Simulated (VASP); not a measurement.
# AgBr in VASP: settings compared

The runs below take AgBr through single point, with HSE06, PBE0.

All numbers are computed with VASP 6.6.1; they aren't measurements. Logs are shortened: lines on timing, memory, paths and dates and some standing lists are left out, and cuts for length are marked.

## 1. The cell of the first run

It takes space group I4/mmm (No. 139, tetragonal). Conventional cell: a = 4.134 Å, b = 4.134 Å, c = 5.806 Å, α = 90.00°, β = 90.00°, γ = 90.00°. Within 3.8 Å of Ag (site symmetry 4/mmm) lie 6 Br at 2.90 to 2.92 Å. Br (site symmetry 4/mmm) has 6 Ag at 2.90 to 2.92 Å within 3.8 Å.

## 2. Single point, HSE06

File POSCAR:

```
AgBr
1.0
    4.1334506858      0.0000000000      0.0415208282
    0.0000000000      4.1336998045      0.0000000000
   -0.0583971223      0.0000000000      5.8059157499
Ag Br
2 2
Direct
    0.7499980226      0.7500000000      0.7500000368
    0.2500019774      0.2500000000      0.2499999632
    0.2499985528      0.2500000000      0.7500002782
    0.7500014472      0.7500000000      0.2499997218
```

File INCAR.step1:

```
SYSTEM = AgBr
  ALGO = Normal
  EDIFF = 1E-5
  ENCUT = 400
  GGA = PE
  GGA_COMPAT = .FALSE.
  ISIF = 2
  ISMEAR = -1
  KPAR = 4
  LASPH = .TRUE.
  LCHARG = .FALSE.
  LREAL = .FALSE.
  LWAVE = .TRUE.
  NBANDS = 26
  NELM = 120
  PREC = Accurate
  SIGMA = 0.02
```

File INCAR.step2:

```
SYSTEM = AgBr
  ALGO = Normal
  EDIFF = 1E-6
  ENCUT = 400
  GGA = PE
  GGA_COMPAT = .FALSE.
  HFSCREEN = 0.2079
  ISIF = 2
  ISMEAR = -1
  ISTART = 1
  KPAR = 4
  LASPH = .TRUE.
  LCHARG = .FALSE.
  LHFCALC = .TRUE.
  LREAL = .FALSE.
  LWAVE = .FALSE.
  NBANDS = 26
  NELM = 120
  PREC = Accurate
  PRECFOCK = Normal
  SIGMA = 0.02
```

File KPOINTS:

```
k-points
0
G
  4 4 4
  0 0 0
```

Potentials or basis: VASP PAW PBE potentials, release 64 (Ag, Br).

Started as:

```
$ cat potpaw_PBE.64/Ag/POTCAR potpaw_PBE.64/Br/POTCAR > POTCAR
$ cp INCAR.step1 INCAR
$ mpirun -np 4 vasp_std > vasp.out
$ cp INCAR.step2 INCAR
$ mpirun -np 4 vasp_std > vasp.out
```

OUTCAR:

```text
SYSTEM = AgBr
   EDIFF = 1E-6
   ENCUT = 400
   GGA = PE
   HFSCREEN = 0.2079
   ISIF = 2
   ISMEAR = -1
   ISTART = 1
   LASPH = .TRUE.
   LHFCALC = .TRUE.
   LREAL = .FALSE.
   NELM = 120
   PREC = Accurate
   PRECFOCK = Normal

 ion  position               nearest neighbor table
   1  0.750  0.750  0.750-   4 2.90   4 2.90   3 2.92   3 2.92   3 2.92   3 2.92
   2  0.250  0.250  0.250-   3 2.90   3 2.90   4 2.92   4 2.92   4 2.92   4 2.92
   3  0.250  0.250  0.750-   2 2.90   2 2.90   1 2.92   1 2.92   1 2.92   1 2.92
   4  0.750  0.750  0.250-   1 2.90   1 2.90   2 2.92   2 2.92   2 2.92   2 2.92

  LATTYP: Found a simple monoclinic cell.
 ALAT       =     4.1336592205
 B/A-ratio  =     1.0000098179
 C/A-ratio  =     1.4046173422
 COS(beta)  =    -0.0000131326

  Lattice vectors:

 A1 = (   4.1334506858,   0.0000000000,   0.0415208282)
 A2 = (   0.0000000000,   4.1336998045,   0.0000000000)
 A3 = (  -0.0583971223,   0.0000000000,   5.8059157499)

Analysis of symmetry for initial positions (statically):
=====================================================================
 Subroutine PRICEL returns following result:

  LATTYP: Found a base centered monoclinic cell.
 ALAT       =     7.1272937154
 B/A-ratio  =     0.5799816830
 C/A-ratio  =     0.5799714015
 COS(beta)  =    -0.5799608715

  Lattice vectors:

 A1 = (   2.0375104305,  -2.0668499023,   2.9237185522)
 A2 = (   2.0375104305,   2.0668499022,   2.9237185522)
 A3 = (  -4.1334179833,   0.0000000000,  -0.0415213544)

   2 primitive cells build up your supercell.

 Routine SETGRP: Setting up the symmetry group for a
 simple monoclinic supercell.

 Subroutine GETGRP returns: Found  4 space group operations
 (whereof  2 operations were pure point group operations)
 out of a pool of  4 trial point group operations.

The static configuration has the point symmetry S_2 .
 The point group associated with its full space group is C_2h.

Analysis of symmetry for dynamics (positions and initial velocities):
=====================================================================
 Subroutine PRICEL returns following result:

  LATTYP: Found a base centered monoclinic cell.
 ALAT       =     7.1272937154
 B/A-ratio  =     0.5799816830
 C/A-ratio  =     0.5799714015
 COS(beta)  =    -0.5799608715
[... 120 lines left out ...]
   NSW    =      0    number of steps for IOM
   IBRION =     -1    ionic relax: 0-MD 1-quasi-New 2-CG
   NFREE  =      0    steps in history (QN), initial steepest desc. (CG)
   ISIF   =      2    stress and relaxation
   ISYM   =      3    0-nonsym 1-usesym 2-fastsym
   POTIM  = 0.5000    time-step for ionic-motion
   TEBEG  =    0.0;   TEEND  =   0.0 temperature during run
   PSTRESS=    0.0 pullay stress
   NELECT =      36.0000    total number of electrons
   NUPDOWN=      -1.0000    fix difference up-down
   EMIN   =  10.00;   EMAX   =-10.00  energy-range for DOS
   EFERMI =   0.00;   METHOD = LEGACY
   ISMEAR =    -1;   SIGMA  =   0.02  broadening in eV -4-tet -1-fermi 0-gaus
   EFERMI_NEDOS =   21; number of points for ismear=-14 and -15
   IALGO  =     38    algorithm
   IMIX   =      1    mixing-type and parameters
     AMIX     =   0.40;   BMIX     =  1.00
     AMIX_MAG =   1.60;   BMIX_MAG =  1.00
  volume/ion in A,a.u.               =      24.80       167.38
  Fermi-wavevector in a.u.,A,eV,Ry     =   1.167670  2.206577 18.550917  1.363454
  Thomas-Fermi vector in A             =   2.304167
   LORBIT       =      0    0 simple, 1 ext, 2 COOP (PROOUT), +10 PAW based schemes
   GGA     = PE    functional components
   LHFCALC =     T    Hartree Fock is set to
   PRECFOCK=normal    Normal, Fast or Accurate (Low or Medium for compatibility)
   ENCUT4O =  -1.0   cutoff for four orbital integrals eV
   NKREDX  =     1    reduce k-point grid by
   NKREDY  =     1    reduce k-point grid by
   NKREDZ  =     1    reduce k-point grid by
   AEXX    =    0.2500 exact exchange contribution
   HFSCREEN=    0.2079 screening length (either q_TF or 0.3 A-1)
   HFSCREENC=   0.2079 screening length for correlation (either q_TF or 0.3 A-1)
   ENCUTFOCK=  -1.0 apply spherical cutoff to Coloumb kernel
   IVDW    =     0    specifies the selected vdW correction
   LEPSILON=     F    determine dielectric tensor
   LRPA    =     F    only Hartree local field effects (RPA)
 non-spin polarized calculation
  energy-cutoff  :      400.00
  volume of cell :       99.21
 maximum number of plane-waves:      1860
 NGX is ok and might be reduce to    28
  NGX = 24; NGY = 24; NGZ = 30

 number of electron      36.0000024 magnetization

 Free energy of the ion-electron system (eV)
  ---------------------------------------------------
  ext. energy  EPLUGINS =         0.00000000
  ---------------------------------------------------
  free energy    TOTEN  =       -12.19686751 eV

  energy without entropy =      -12.19686751  energy(sigma->0) =      -12.19686751

 E-fermi :   2.5798     XC(G=0):  -7.9478

 val. band max:        2.1546676835   @ k =   0.0000   0.5000   0.5000
 cond. band min:       4.1496066262   @ k =   0.0000   0.0000   0.0000
 fundamental gap:      1.9949389427
 Fermi energy:         2.5798129683

 k-point     1 :       0.0000    0.0000    0.0000
  band No.  band energies     occupation
      1     -13.6540      2.00000
      2     -13.1847      2.00000
      3      -1.8737      2.00000
      4      -1.2176      2.00000
      5      -1.0284      2.00000
      6      -1.0258      2.00000
[... 685 lines left out ...]
     25      10.4401      0.00000
     26      10.4403      0.00000

 [... further k-points ...]

------------------------ aborting loop because EDIFF is reached ----------------------------------------

  FORCE on cell =-STRESS in cart. coord.  units (eV):
  Direction    XX          YY          ZZ          XY          YZ          ZX
  --------------------------------------------------------------------------------------
  -------------------------------------------------------------------------------------
  Total       -0.1790348     -0.1791718     -0.1873221      0.0000000      0.0000000      0.0001665
  in kB       -2.8912232     -2.8934368     -3.0250545      0.0000000      0.0000000      0.0026881
  external PRESSURE =      -2.9365715 kB  Pullay stress =       0.0000000 kB

 VOLUME and BASIS-vectors are now :
 -----------------------------------------------------------------------------
  energy-cutoff  :      400.00
  volume of cell :       99.21
      direct lattice vectors                 reciprocal lattice vectors
     4.133450686  0.000000000  0.041520828     0.241904174  0.000000000  0.002433123
     0.000000000  4.133699804  0.000000000     0.000000000  0.241914035  0.000000000
    -0.058397122  0.000000000  5.805915750    -0.001729970  0.000000000  0.172220717

 POSITION                                       TOTAL-FORCE (eV/Angst)
 -----------------------------------------------------------------------------------
      3.05628      3.10027      4.38558        -0.000000     -0.000000      0.000000
      1.01877      1.03342      1.46186        -0.000000      0.000000      0.000000
      0.98956      1.03342      4.36482        -0.000000     -0.000000      0.000000
      3.08549      3.10027      1.48262         0.000000     -0.000000     -0.000000
 -----------------------------------------------------------------------------------
    total drift:                                0.005369     -0.000059     -0.000085

  FREE ENERGIE OF THE ION-ELECTRON SYSTEM (eV)
  ---------------------------------------------------
  free  energy   TOTEN  =       -12.1968675059 eV

  energy  without entropy=      -12.1968675059  energy(sigma->0) =      -12.19686751
```

OUTCAR.step1:

```text
SYSTEM = AgBr
   EDIFF = 1E-5
   ENCUT = 400
   GGA = PE
   ISIF = 2
   ISMEAR = -1
   LASPH = .TRUE.
[... 951 lines left out ...]
      1.01877      1.03342      1.46186         0.000000      0.000000      0.000000
      0.98956      1.03342      4.36482         0.000000      0.000000      0.000000
      3.08549      3.10027      1.48262         0.000000      0.000000      0.000000
 -----------------------------------------------------------------------------------
    total drift:                                0.000002     -0.000099     -0.000028

  FREE ENERGIE OF THE ION-ELECTRON SYSTEM (eV)
  ---------------------------------------------------
  free  energy   TOTEN  =        -9.9857519559 eV

  energy  without entropy=       -9.9857519529  energy(sigma->0) =       -9.98575195
```

It took 58 min on 4 MPI ranks of AMD EPYC 7R43 (Zen 3), shared host; peak memory 0.3 GiB.

What came out:

| Property | Result |
| --- | --- |
| Free energy | -12.1969 eV |
| Pressure | -0.3 GPa |
| Band gap on the k mesh | 1.99 eV |

Levels at points of the mesh, in eV from the valence-band top:
```
           k point  band 15  band 16  band 17  band 18  band 19  band 20  band 21  band 22
(0.00, 0.00, 0.00)    -2.60    -1.70    -1.68    -1.68     1.99     3.10     8.28    10.45
(0.50, 0.00, 0.00)    -2.00    -2.00    -0.15    -0.15     6.27     6.27     6.63     6.63
(0.00, 0.50, 0.00)    -2.00    -2.00    -0.15    -0.15     6.27     6.27     6.63     6.63
(0.50, 0.50, 0.00)    -2.60    -2.60    -2.56    -2.56     3.11     3.11     8.32     8.32
(0.00, 0.00, 0.50)    -1.81    -1.81    -1.66    -1.66     4.59     4.59     8.15     8.15
(0.50, 0.00, 0.50)    -0.05    -0.05     0.00     0.00     5.07     5.07     8.07     8.08
(0.00, 0.50, 0.50)    -0.05    -0.05     0.00     0.00     5.07     5.07     8.07     8.07
(0.50, 0.50, 0.50)    -2.47    -2.47    -1.50    -1.50     5.21     5.21     8.64     8.64
```

Caveat: the PAW data sets were made with another functional, which shifts forces and pressure a little. A k mesh can miss the band edges.

## 3. Single point, PBE0

This run uses another cell than the first one, of 24.21 Å³/atom.

File POSCAR:

```
AgBr
1.0
    4.0921162106      0.0000000000      0.0414619171
    0.0000000000      4.0919047452      0.0000000000
   -0.0576709922      0.0000000000      5.7835259946
Ag Br
2 2
Direct
    0.7499714259      0.7500000000      0.7499778862
    0.2500285741      0.2500000000      0.2500221138
    0.2499845032      0.2500000000      0.7500035515
    0.7500154968      0.7500000000      0.2499964485
```

File INCAR.step1:

```
SYSTEM = AgBr
ALGO = Normal ; EDIFF = 1E-5
ENCUT = 400 ; GGA = PE
GGA_COMPAT = .False. ; ISIF = 2
ISMEAR = 0 ; KPAR = 4
LASPH = .True. ; LCHARG = .False.
LREAL = .False. ; LWAVE = .True.
NBANDS = 26 ; NELM = 120
PREC = Accurate ; SIGMA = 0.01
```

File INCAR.step2:

```
SYSTEM = AgBr
AEXX = 0.25 ; ALGO = Normal
EDIFF = 1E-6 ; ENCUT = 400
GGA = PE ; GGA_COMPAT = .False.
ISIF = 2 ; ISMEAR = 0
ISTART = 1 ; KPAR = 4
LASPH = .True. ; LCHARG = .False.
LHFCALC = .True. ; LREAL = .False.
LWAVE = .False. ; NBANDS = 26
NELM = 120 ; PREC = Accurate
PRECFOCK = Normal ; SIGMA = 0.01
```

File KPOINTS:

```
k-points
0
Gamma
  4 4 4
  0 0 0
```

Potentials or basis: VASP PAW PBE potentials, release 64 (Ag, Br).

Started as:

```
$ cat potpaw_PBE.64/Ag/POTCAR potpaw_PBE.64/Br/POTCAR > POTCAR
$ cp INCAR.step1 INCAR
$ mpirun -np 4 vasp_std > vasp.out
$ cp INCAR.step2 INCAR
$ mpirun -np 4 vasp_std > vasp.out
```

Wall time 70 min (4 MPI ranks of AMD EPYC, shared host); peak memory 0.21 GiB.

Results (log left out):

```yaml
Free_energy: -13.3109 eV
Pressure: 0.5 GPa
Band_gap_on_the_k_mesh: 2.69 eV
```

Stress tensor (GPa, compression positive):
```
0.59 0.00 0.00
0.00 0.60 0.00
0.00 0.00 0.44
```

Levels at points of the mesh, in eV from the valence-band top:
```
           k point  band 16  band 17  band 18  band 19  band 20  band 21
(0.00, 0.00, 0.00)    -1.77    -1.77    -1.76     2.69     3.79     9.01
(0.50, 0.00, 0.00)    -2.06    -0.12    -0.12     7.08     7.08     7.41
(0.00, 0.50, 0.00)    -2.06    -0.12    -0.12     7.08     7.08     7.41
(0.50, 0.50, 0.00)    -2.72    -2.71    -2.71     3.79     3.79     9.01
(0.00, 0.00, 0.50)    -1.91    -1.73    -1.73     5.34     5.34     8.87
(0.50, 0.00, 0.50)    -0.02     0.00     0.00     5.72     5.72     8.96
(0.00, 0.50, 0.50)    -0.02     0.00     0.00     5.72     5.72     8.96
(0.50, 0.50, 0.50)    -2.59    -1.58    -1.58     5.96     5.96     9.37
```

Caveat: the PAW data sets were made with another functional, which shifts forces and pressure a little.
